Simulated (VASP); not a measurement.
# SnO2 in VASP: a series of runs, part 2 of 2

VASP 6.6.1.

## 4. Single point, PBE (12.08 Å³/atom)

This run uses another cell than the first one, of 12.08 Å³/atom.

Input file INCAR:

```
SYSTEM = SnO2
PREC = Accurate
ENCUT = 520
EDIFF = 1E-7
ISMEAR = 0
SIGMA = 0.05
LREAL = .FALSE.
LASPH = .TRUE.
NELM = 80
ALGO = Normal
ISIF = 2
LWAVE = .FALSE.
LCHARG = .FALSE.
GGA = PE
NBANDS = 35
```

Input file KPOINTS:

```
regular mesh
0
G
  6 6 10
  0 0 0
```

Input file POSCAR:

```
SnO2
1.0
    4.8051615483      0.0000000000      0.0000000000
    0.0000000000      4.8051751482      0.0000000000
    0.0000000000      0.0000000000      3.1377704911
Sn O
2 4
Direct
    0.5000000000      0.5000000000      0.5000000000
    0.0000000000      0.0000000000      0.0000000000
    0.3049237346      0.3049701194      0.0000000000
    0.8049237346      0.1950298806      0.5000000000
    0.1950762654      0.8049701194      0.5000000000
    0.6950762654      0.6950298806      0.0000000000
```

Potentials or basis: VASP PAW PBE potentials, release 64 (Sn_d, O).

On the command line:

```
$ cat potpaw_PBE.64/Sn_d/POTCAR potpaw_PBE.64/O/POTCAR > POTCAR
$ mpirun -np 1 vasp_std > vasp.out
```

OUTCAR:

```text
SYSTEM = SnO2
   PREC = Accurate
   ENCUT = 520
   EDIFF = 1E-7
   ISMEAR = 0
   LREAL = .FALSE.
   LASPH = .TRUE.
   NELM = 80
   ISIF = 2
   GGA = PE

 ion  position               nearest neighbor table
   1  0.500  0.500  0.500-   3 2.05   6 2.05   3 2.05   6 2.05   5 2.07   4 2.07   2 3.74   2 3.74
                             2 3.74   2 3.74   2 3.74   2 3.74   2 3.74   2 3.74
   2  0.000  0.000  0.000-   4 2.05   5 2.05   4 2.05   5 2.05   3 2.07   6 2.07   1 3.74   1 3.74
                             1 3.74   1 3.74   1 3.74   1 3.74   1 3.74   1 3.74
   3  0.305  0.305  0.000-   1 2.05   1 2.05   2 2.07
   4  0.805  0.195  0.500-   2 2.05   2 2.05   1 2.07
   5  0.195  0.805  0.500-   2 2.05   2 2.05   1 2.07
   6  0.695  0.695  0.000-   1 2.05   1 2.05   2 2.07

  LATTYP: Found a simple tetragonal cell.
 ALAT       =     4.8051615483
 C/A-ratio  =     0.6530000000

  Lattice vectors:

 A1 = (   4.8051615483,   0.0000000000,   0.0000000000)
 A2 = (   0.0000000000,   4.8051751482,   0.0000000000)
 A3 = (   0.0000000000,   0.0000000000,   3.1377704911)

Analysis of symmetry for initial positions (statically):
=====================================================================
 Subroutine PRICEL returns:
 Original cell was already a primitive cell.

 Routine SETGRP: Setting up the symmetry group for a
 simple tetragonal supercell.

 Subroutine GETGRP returns: Found  8 space group operations
 (whereof  4 operations were pure point group operations)
 out of a pool of 16 trial point group operations.

The static configuration has the point symmetry C_2h.
 The point group associated with its full space group is D_2h.

Analysis of symmetry for dynamics (positions and initial velocities):
=====================================================================
 Subroutine PRICEL returns:
 Original cell was already a primitive cell.

[... 136 lines left out ...]
     AMIX_MAG =   1.60;   BMIX_MAG =  1.00
  volume/ion in A,a.u.               =      12.08        81.49
  Fermi-wavevector in a.u.,A,eV,Ry     =   1.465761  2.769887 29.231507  2.148455
  Thomas-Fermi vector in A             =   2.581579
   LORBIT       =      0    0 simple, 1 ext, 2 COOP (PROOUT), +10 PAW based schemes
   GGA     = PE    functional components
   LHFCALC =     F    Hartree Fock is set to
   AEXX    =    0.0000 exact exchange contribution
   IVDW    =     0    specifies the selected vdW correction
   LEPSILON=     F    determine dielectric tensor
   LRPA    =     F    only Hartree local field effects (RPA)
 non-spin polarized calculation
 Gauss-broadening in eV      SIGMA  =   0.05
  energy-cutoff  :      520.00
  volume of cell :       72.45
 maximum number of plane-waves:      1992
   NGX = 17   NGY = 17   NGZ = 11

 number of electron      52.0000002 magnetization

 Free energy of the ion-electron system (eV)
  ---------------------------------------------------
  ext. energy  EPLUGINS =         0.00000000
  ---------------------------------------------------
  free energy    TOTEN  =       -37.17957367 eV

  energy without entropy =      -37.17957367  energy(sigma->0) =      -37.17957367

 E-fermi :   6.2481     XC(G=0): -11.1800

 val. band max:        5.9918744866   @ k =   0.0000   0.0000   0.0000
 cond. band min:       7.1643357844   @ k =   0.0000   0.0000   0.0000
 fundamental gap:      1.1724612978
 Fermi energy:         6.2481406100

 k-point     1 :       0.0000    0.0000    0.0000
  band No.  band energies     occupation
      1     -15.1315      2.00000
      2     -14.4038      2.00000
      3     -14.1042      2.00000
      4     -14.0701      2.00000
      5     -14.0701      2.00000
      6     -13.9740      2.00000
[... 901 lines left out ...]
     34      17.8966      0.00000
     35      18.4386      0.00000

 [... further k-points ...]

------------------------ aborting loop because EDIFF is reached ----------------------------------------

  FORCE on cell =-STRESS in cart. coord.  units (eV):
  Direction    XX          YY          ZZ          XY          YZ          ZX
  --------------------------------------------------------------------------------------
  -------------------------------------------------------------------------------------
  Total        3.0770335      3.0779962      6.9346529      0.0000000      0.0000000      0.0000000
  in kB       68.0462843     68.0675739    153.3546391      0.0000000      0.0000000      0.0000000
  external PRESSURE =      96.4894991 kB  Pullay stress =       0.0000000 kB

 VOLUME and BASIS-vectors are now :
 -----------------------------------------------------------------------------
  energy-cutoff  :      520.00
  volume of cell :       72.45
      direct lattice vectors                 reciprocal lattice vectors
     4.805161548  0.000000000  0.000000000     0.208109548  0.000000000  0.000000000
     0.000000000  4.805175148  0.000000000     0.000000000  0.208108959  0.000000000
     0.000000000  0.000000000  3.137770491     0.000000000  0.000000000  0.318697624

 POSITION                                       TOTAL-FORCE (eV/Angst)
 -----------------------------------------------------------------------------------
      2.40258      2.40259      1.56889         0.000000      0.000000      0.000000
      0.00000      0.00000      0.00000         0.000000      0.000000      0.000000
      1.46521      1.46543      0.00000        -0.019839     -0.019896      0.000000
      3.86779      0.93715      1.56889        -0.019839      0.019896      0.000000
      0.93737      3.86802      1.56889         0.019839     -0.019896      0.000000
      3.33995      3.33974      0.00000         0.019839      0.019896      0.000000
 -----------------------------------------------------------------------------------
    total drift:                               -0.000000      0.000000      0.000000

  FREE ENERGIE OF THE ION-ELECTRON SYSTEM (eV)
  ---------------------------------------------------
  free  energy   TOTEN  =       -37.1795736740 eV

  energy  without entropy=      -37.1795736740  energy(sigma->0) =      -37.17957367
```

stdout:

```text
POSCAR found type information on POSCAR SnO
 POSCAR found :  2 types and       6 ions
 scaLAPACK will be used
 LDA part: xc-table for (Slater+PW92), standard interpolation
 POSCAR, INCAR and KPOINTS ok, starting setup
 FFT: planning ... GRIDC
 FFT: planning ... GRID_SOFT
 FFT: planning ... GRID
 WAVECAR not read
 entering main loop
```

It took 3.9 min on 1 thread of Oxide Virtual Turin-like, shared host; peak memory 0.27 GiB.

Results:

```yaml
Free_energy: -37.1796 eV
Pressure: 9.6 GPa
Largest_force: 0.028 eV/Å
Band_gap_on_the_k_mesh: 1.17 eV
```

Forces in eV/Å, atoms in the order of the input:
```
Sn   0.000  0.000  0.000
Sn   0.000  0.000  0.000
O   -0.020 -0.020  0.000
O   -0.020  0.020  0.000
O    0.020 -0.020  0.000
O    0.020  0.020  0.000
```

Caveat: the stress differs along the axes, from 7 to 15 GPa; spin-orbit coupling is left out, which moves the levels of the heavy elements.

## 5. Single point, PBE (11.57 Å³/atom)

Input file INCAR:

```
ALGO = Normal ; EDIFF = 1E-6
ENCUT = 520 ; GGA = PE
ISIF = 2 ; ISMEAR = 0
LASPH = True ; LCHARG = False
LREAL = False ; LWAVE = False
NBANDS = 35 ; NELM = 100
PREC = Accurate ; SIGMA = 0.05
```

Input file KPOINTS:

```
k-points
0
Gamma
  6 6 10
```

Input file POSCAR:

```
SnO2
1.0
    4.5715951363      0.0000000000      0.0000000000
    0.0000000000      4.5716080751      0.0000000000
    0.0000000000      0.0000000000      3.3221781856
Sn O
2 4
Direct
    0.5000000000      0.5000000000      0.5000000000
    0.0000000000      0.0000000000      0.0000000000
    0.2940759430      0.3213435232      0.0000000000
    0.7940759430      0.1786564768      0.5000000000
    0.2059240570      0.8213435232      0.5000000000
    0.7059240570      0.6786564768      0.0000000000
```

On the command line:

```
$ cat potpaw_PBE.64/Sn_d/POTCAR potpaw_PBE.64/O/POTCAR > POTCAR
$ mpirun -np 1 vasp_std > vasp.out
```

Run time: 5.2 min. Hardware: 1 thread of Oxide Virtual Turin-like, shared host; peak memory 0.27 GiB.

It converged, with:

| Property | Result |
| --- | --- |
| Free energy | -36.8678 eV |
| Pressure | 16.0 GPa |
| Largest force | 0.010 eV/Å |
| Band gap on the k mesh | 1.47 eV |

Forces in eV/Å, atoms in the order of the input:
```
Sn   0.000  0.000  0.000
Sn   0.000  0.000  0.000
O    0.004  0.009  0.000
O    0.004 -0.009  0.000
O   -0.004  0.009  0.000
O   -0.004 -0.009  0.000
```

Stress tensor (GPa, compression positive):
```
19.98  0.00  0.00
 0.00 20.52  0.00
 0.00  0.00  7.63
```

Levels at points of the mesh, in eV from the valence-band top:
| k point | band 23 | band 24 | band 25 | band 26 | band 27 | band 28 | band 29 | band 30 |
| --- | --- | --- | --- | --- | --- | --- | --- | --- |
| (0.00, 0.00, 0.00) | -1.22 | -0.61 | -0.60 | 0.00 | 1.47 | 5.74 | 6.05 | 6.09 |
| (0.50, 0.00, 0.00) | -1.21 | -1.21 | -0.45 | -0.45 | 4.63 | 4.63 | 6.56 | 6.56 |
| (0.00, 0.50, 0.00) | -1.21 | -1.21 | -0.54 | -0.54 | 4.81 | 4.81 | 7.06 | 7.06 |
| (0.50, 0.50, 0.00) | -1.39 | -1.39 | -0.65 | -0.65 | 4.96 | 4.96 | 7.46 | 7.46 |
| (0.00, 0.00, 0.50) | -1.67 | -1.67 | -1.13 | -1.13 | 6.47 | 6.47 | 10.10 | 10.10 |
| (0.50, 0.00, 0.50) | -0.90 | -0.90 | -0.47 | -0.47 | 6.90 | 6.90 | 8.79 | 8.79 |
| (0.00, 0.50, 0.50) | -1.08 | -1.08 | -0.35 | -0.35 | 6.85 | 6.85 | 8.59 | 8.59 |
| (0.50, 0.50, 0.50) | -0.84 | -0.84 | -0.62 | -0.62 | 5.34 | 5.34 | 9.14 | 9.14 |

Caveat: the stress differs along the axes, from 8 to 21 GPa; spin-orbit coupling is left out, which moves the levels of the heavy elements.

## 6. Summary

```csv
cell,gap on the mesh (eV),pressure (GPa),largest force (eV/Å)
"a = 4.780, b = 4.780, c = 3.039 Å, 6 atoms, atomic positions A",1.74,20.1,0.03
"a = 4.892, b = 4.892, c = 3.028 Å, 6 atoms, atomic positions B",1.29,12.0,0.04
"a = 4.805, b = 4.805, c = 3.138 Å, 6 atoms, atomic positions C",1.17,9.6,0.03
"a = 4.572, b = 4.572, c = 3.322 Å, 6 atoms, atomic positions D",1.47,16.0,0.01
```

Alike in all rows: task single point; level PBE; potentials or basis VASP PAW PBE potentials, release 64 (Sn_d, O); no spin polarisation; k mesh 6 × 6 × 10; cutoff (eV) 520; smearing gaussian 0.05 eV.

Caveats: spin-orbit coupling is left out, which moves the levels of the heavy elements; the stress differs along the axes, from 13 to 32 GPa (at least some runs); the stress differs along the axes, from 5 to 27 GPa (at least some runs); the stress differs along the axes, from 7 to 15 GPa (at least some runs); the stress differs along the axes, from 8 to 21 GPa (at least some runs).

Absolute energies hang on the potentials; compare differences alone.
